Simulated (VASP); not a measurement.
Here is a VASP 6.6.1 calculation.

File INCAR:

```
SYSTEM = BaSr
  ALGO = Normal
  DIPOL = 0.5 0.5 0.500
  EDIFF = 1E-6
  ENCUT = 520
  GGA = PS
  IDIPOL = 3
  ISIF = 2
  ISMEAR = 1
  LASPH = .TRUE.
  LCHARG = .FALSE.
  LDIPOL = .TRUE.
  LREAL = .FALSE.
  LWAVE = .FALSE.
  NBANDS = 28
  NELM = 60
  PREC = Accurate
  SIGMA = 0.1
```

File KPOINTS:

```
k-points
0
G
  4 3 1
  0 0 0
```

Contents of POSCAR:

```
BaSr
1.0
    4.2783540000      0.0000000000      0.0000000000
    0.0000000000      6.9208260000      0.0000000000
    0.0000000000      0.0000000000     16.0963522855
Ba Sr
2 2
Direct
    0.0000000000      0.0000000000      0.3106293843
    0.6876068858      0.0000000000      0.5631235386
    0.3438034429      0.5000000000      0.4368764614
    0.0314103287      0.5000000000      0.6893706157
```

Potentials or basis: VASP PAW PBE potentials, release 64 (Ba_sv, Sr_sv).

Run with:

```console
$ cat potpaw_PBE.64/Ba_sv/POTCAR potpaw_PBE.64/Sr_sv/POTCAR > POTCAR
$ mpirun -np 1 vasp_std > vasp.out
```

(1) What does it give for the largest force?

(2) Predict the band gap on the k mesh.

## Answers

(1) 0.253 eV/Å.

(2) zero (bands 20 and 21 overlap by 0.11 eV).

Caveat: the k points lie up to 0.37 Å⁻¹ apart; the PAW data sets were made with another functional, which shifts forces and pressure a little; spin-orbit coupling is left out, which moves the levels of the heavy elements.

Run time: the PBEsol single point behind this (4 atoms in its input) took 2.5 min of wall time on one MPI rank of Intel Xeon Platinum 8375C (Ice Lake). The host was shared with other jobs, which can slow a run.
